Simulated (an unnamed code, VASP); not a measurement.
ZrO2: VASP beside the unnamed code

```
Zr O
1.0
     0.00000    2.53211    2.53211
     2.53211    0.00000    2.53211
     2.53211    2.53211    0.00000
Zr O
1 2
Direct
  0.99305 0.00695 0.00695
  0.24494 0.20529 0.25506
  0.79471 0.75506 0.70529
```

Change from the starting cell: mode 4 frozen in at -0.100 Å and mode 9 at -0.126 Å (largest displacements).

Alike in both runs: task single point; functional PBEsol; k mesh 8 × 8 × 8; occupations gaussian, width 0.05 eV; no spin polarisation.

|  | VASP | unnamed code |
| --- | --- | --- |
| version | VASP 6.6.1 | unnamed code |
| potentials or method | VASP PAW PBE potentials, release 64 (Zr_sv, O), cutoff 600 eV | scalar-relativistic, plane waves, PAW |
| valence electrons in the cell | 24 | 24 |

VASP gave:

```
gap on the k mesh at the Fermi level (eV)                     : 3.10
least direct gap on the mesh (eV)                             : 3.39
pressure (GPa)                                                : 6.0
traceless stress, the component that is largest in VASP (GPa) : 9.84
rms of the force components (eV/Å)                            : 1.322
```

**Question.** Which values does the unnamed code return?

**Answer.** gap on the k mesh at the Fermi level (eV): 3.11; least direct gap on the mesh (eV): 3.40; pressure (GPa): 5.7; traceless stress, the component that is largest in VASP (GPa): 9.56; rms of the force components (eV/Å): 1.307.

VASP's potentials were made for PBE, not for PBEsol, and the unnamed code warns of the same on its side. Atom by atom the forces differ by 0.021 eV/Å (rms over components).

Cost of the runs:

- unnamed code: 16 s of wall time on 1 thread of an Arm Neoverse N1, started by `dft run input.yaml --threads 1 --pin off --max-ram 2048MiB --backend cpu --events-out ev --progress --plain --runs-dir out`.

Each run was timed once on a host shared with other jobs, which can slow it. A run may also have computed things that aren't shown. The unnamed code was a development build.
